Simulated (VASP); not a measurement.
Set up this calculation in VASP 6.6.1, as the native input.

| Property | Result |
| --- | --- |
| Task | relaxation of cell and atoms |
| Functional | PBE |
| Potentials or basis | VASP PAW PBE potentials, release 64 (Al, Ga_d, N) |
| Cutoff | 600 eV |
| k mesh | 6 × 6 × 4 |
| Occupations | gaussian, width 0.1 eV |
| Spin | no spin polarisation |
| Dipole correction | no |
| Further INCAR settings | ALGO = Normal; EDIFF = 1e-07; IBRION = 2; EDIFFG = -0.05; NSW = 100; ISIF = 3 |

The structure of AlGa3N4 lies in POSCAR:

```
AlGa3N4
1.0
    0.0000000000     -2.2350000000     -2.2350000000
    2.2350000000      4.4700000000     -2.2350000000
    4.4700000000     -2.2350000000      2.2350000000
Al Ga N
1 3 4
Direct
    0.7500000000      0.5000000000      0.2500000000
    0.5000000000      0.0000000000      0.5000000000
    0.2500000000      0.5000000000      0.7500000000
    0.0000000000      0.0000000000      0.0000000000
    0.8125000000      0.6250000000      0.9375000000
    0.5625000000      0.1250000000      0.1875000000
    0.3125000000      0.6250000000      0.4375000000
    0.0625000000      0.1250000000      0.6875000000
```

One way to write it, as run:

INCAR

```
PREC = Accurate ; ENCUT = 600
EDIFF = 1E-7 ; ISMEAR = 0
SIGMA = 0.1 ; LREAL = False
LASPH = True ; NELM = 120
ALGO = Normal ; ISIF = 3
LWAVE = False ; LCHARG = False
GGA = PE ; IBRION = 2
NSW = 100 ; EDIFFG = -0.05
GGA_COMPAT = False ; NELMIN = 4
```

KPOINTS

```
Automatic mesh
0
Gamma
  6 6 4
```

Potentials or basis: VASP PAW PBE potentials, release 64 (Al, Ga_d, N).

The run is started by

```sh
$ cat potpaw_PBE.64/Al/POTCAR potpaw_PBE.64/Ga_d/POTCAR potpaw_PBE.64/N/POTCAR > POTCAR
$ mpirun -np 1 vasp_std > vasp.out
```

It gave:

- Relaxed volume: 11.47 Å³/atom
- Relaxed cell: a = 3.190 Å, b = 5.525 Å, c = 5.523 Å, α = 99.63°, β = 90.00°, γ = 106.78°
- Space group after relaxing (to 0.1 Å): Cm (No. 8)
- Energy gained by relaxing: 16.1 meV/atom
- Ionic steps: 6
- Pressure after relaxing: 0.0 GPa
- Largest force after relaxing: 0.037 eV/Å
- Band gap on the k mesh: 2.06 eV

Caveat: the relaxation stopped at a loose force limit of 0.05 eV/Å, so its end isn't a converged minimum.

It took 17 min on 1 thread of Oxide Virtual Turin-like Processor, with other jobs on the host, peak memory 0.33 GiB.
